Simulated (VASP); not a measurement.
Set up this calculation in VASP 6.6.1, as the native input.

| Quantity | Value |
| --- | --- |
| Task | single point |
| Functional | PBEsol |
| Potentials or basis | VASP PAW PBE potentials, release 64 (B) |
| Cutoff | 500 eV |
| k mesh | 21 × 21 × 11 |
| Occupations | fermi-dirac, width 0.08 eV |
| Spin | no spin polarisation |
| Dipole correction | no |
| Further INCAR settings | ALGO = Normal; EDIFF = 1e-06; NBANDS = 10 |

The structure of B lies in POSCAR:

```
B
1.0
    1.7070938625      0.0000000000      0.0000000000
   -0.8535469313      1.4783866516      0.0000000000
    0.0000000000      0.0000000000      7.0421558887
B
2
Direct
    0.3333333333      0.6666666667      0.2500000000
    0.6666666667      0.3333333333      0.7500000000
```

This isn't the form of B at room conditions, which is rhombohedral.

One way to write it, as run:

INCAR

```
ALGO = Normal
EDIFF = 1E-6
ENCUT = 500
GGA = PS
GGA_COMPAT = F
ISIF = 2
ISMEAR = -1
LASPH = T
LCHARG = T
LELF = T
LREAL = F
LVHAR = T
LWAVE = F
NBANDS = 10
NELM = 120
PREC = Accurate
SIGMA = 0.08
```

KPOINTS

```
k-points
0
Gamma
  21 21 11
```

Potentials or basis: VASP PAW PBE potentials, release 64 (B).

Launch:

```console
$ cat potpaw_PBE.64/B/POTCAR > POTCAR
$ mpirun -np 1 vasp_std > vasp.out
```

It gave:

```json
{
  "Pressure": "0.2 GPa",
  "Band gap on the k mesh": "zero (bands 3 and 4 overlap by 10.71 eV)"
}
```

Caveat: the PAW data sets were made with another functional, which shifts forces and pressure a little; this functional lacks dispersion, which binds layers or chains, so the pressure and a relaxed spacing across them are unreliable.

Wall time 28 s on 1 thread of Intel Xeon 8481C, with other jobs on the host, peak memory 0.15 GiB.
